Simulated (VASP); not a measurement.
Input of a VASP 6.6.1 run:

File INCAR:

```
ALGO = Normal ; EDIFF = 1E-6
ENCUT = 520 ; GGA = PS
ISIF = 2 ; ISMEAR = 0
LASPH = True ; LCHARG = True
LELF = True ; LREAL = Auto
LVHAR = True ; LWAVE = False
NBANDS = 80 ; NELECT = 128.0
NELM = 60 ; PREC = Accurate
SIGMA = 0.05
```

KPOINTS

```
k-points
0
Gamma
  4 4 4
```

Contents of POSCAR:

```
Li4Nb4O11
1.0
    5.1950821957      0.0000000000      0.0000000000
    0.0000000000      2.9993821042     -4.7271664166
    0.0000000000      5.9987642083      4.7271664167
Li Nb O
4 4 11
Direct
    0.0000000000      0.2865432153      0.3567283924
    0.5000000000      0.7865432153      0.8567283924
    0.0000000000      0.7134567847      0.6432716076
    0.5000000000      0.2134567847      0.1432716076
    0.0000000000      0.7111568631      0.1444215685
    0.5000000000      0.2111568631      0.6444215685
    0.0000000000      0.2888431369      0.8555784315
    0.5000000000      0.7888431369      0.3555784315
    0.8020967884      0.0253128181      0.7589912829
    0.3020967884      0.5253128181      0.2589912829
    0.3273039138      0.1547135204      0.8883919851
    0.3705992977      0.8526167320      0.5862951967
    0.8705992977      0.3526167320      0.0862951967
    0.1979032116      0.9746871819      0.2410087171
    0.6979032116      0.4746871819      0.7410087171
    0.1726960862      0.3452864796      0.6116080149
    0.7242268751      0.7817685123      0.2038601122
    0.6294007023      0.1473832680      0.4137048033
    0.1294007023      0.6473832680      0.9137048033
```

Potentials or basis: VASP PAW PBE potentials, release 64 (Li_sv, Nb_sv, O).

Command:

```bash
$ cat potpaw_PBE.64/Li_sv/POTCAR potpaw_PBE.64/Nb_sv/POTCAR potpaw_PBE.64/O/POTCAR > POTCAR
$ mpirun -np 1 vasp_std > vasp.out
```

Task: What does it give for the largest force?

Result: 25.557 eV/Å.

Forces in eV/Å, atoms in the order of the input:
```
Li    0.394  -0.318   0.691
Li   -0.362  -0.702  -0.433
Li    0.461   0.934   0.581
Li   -0.289   0.162  -0.564
Nb   22.927 -11.223   1.254
Nb   -0.491   1.377   0.455
Nb    0.466  -1.085  -0.262
Nb  -14.937   9.337   4.566
O    -0.093  -0.061   0.330
O    -0.652   0.602  -0.201
O     0.108   0.019   0.126
O     0.740  -0.276   0.370
O    -0.307   1.623   0.475
O     1.535   0.515   0.821
O     0.083  -0.082  -0.438
O    -0.179  -0.004  -0.197
O    -9.022  -0.222  -6.850
O     0.389  -1.420  -0.224
O    -0.771   0.824  -0.501
```

Caveat: the cell carries a net charge on a neutralising background, which shifts energy and pressure; the cell differs from its parent crystal (atoms taken out, atom 17 moved 0.333 of the way to it and -0.000 Å across, host rigid); the PAW data sets were made with another functional, which shifts forces and pressure a little.

Time and hardware: the PBEsol single point behind this (19 atoms in its input) took 28 min on one MPI rank of Intel Xeon 8481C. The machine was shared, so the time is rough.
